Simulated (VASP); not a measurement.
Write the native input for VASP 6.6.1 that does the following.

- Task: single point
- Functional: PBE
- Potentials or basis: VASP PAW PBE potentials, release 64 (Cs_sv, B, N)
- Cutoff: 600 eV
- k mesh: 10 × 10 × 4
- Occupations: gaussian, width 0.1 eV
- Spin: collinear spin, ferromagnetic start
- Starting moments: [0.0, 0.0, 0.0, 0.26, 0.26] μB
- Dipole correction: no
- Further INCAR settings: ALGO = Normal; EDIFF = 1e-06; NBANDS = 28

The structure of Cs2BN2 lies in POSCAR:

```
Cs2BN2
1.0
    4.2965756676      0.0000000000      0.0000000000
    0.0000000000      4.2965756676      0.0000000000
    0.0000000000      0.0000000000      9.3111682424
Cs B N
2 1 2
Direct
    0.0000000000      0.0000000000      0.7161759926
    0.0000000000      0.0000000000      0.2838240074
    0.5000000000      0.5000000000      0.5000000000
    0.5000000000      0.5000000000      0.3550616235
    0.5000000000      0.5000000000      0.6449383765
```

The cell was generated, and may not be a known phase.

One way to write it, as run:

INCAR

```
PREC = Accurate
ENCUT = 600
EDIFF = 1E-6
ISMEAR = 0
SIGMA = 0.1
LREAL = F
LASPH = T
NELM = 200
ALGO = Normal
ISIF = 2
LWAVE = F
LCHARG = F
ISPIN = 2
MAGMOM = 0 0 0 0.26 0.26
LORBIT = 11
GGA = PE
NBANDS = 28
GGA_COMPAT = F
```

KPOINTS

```
regular mesh
0
Gamma
  10 10 4
```

Potentials or basis: VASP PAW PBE potentials, release 64 (Cs_sv, B, N).

Launch:

```sh
$ cat potpaw_PBE.64/Cs_sv/POTCAR potpaw_PBE.64/B/POTCAR potpaw_PBE.64/N/POTCAR > POTCAR
$ mpirun -np 1 vasp_std > vasp.out
```

It gave:

```json
{
  "Pressure": "0.0 GPa",
  "Largest force": "0.011 eV/Å",
  "Band gap on the k mesh": "zero (filled and empty bands overlap)",
  "Net moment": "1.00 μB per cell",
  "Site moments": "Cs +0.02; B -0.06; N +0.35 μB",
  "Valence electrons inside the program's atomic spheres": "Cs 6.57; B 2.27; N 3.68"
}
```

Caveat: spin-orbit coupling is left out, which moves the levels of the heavy elements.

It took 19 min on 1 thread of AMD EPYC (Zen 3) (shared host), peak memory 0.73 GiB.
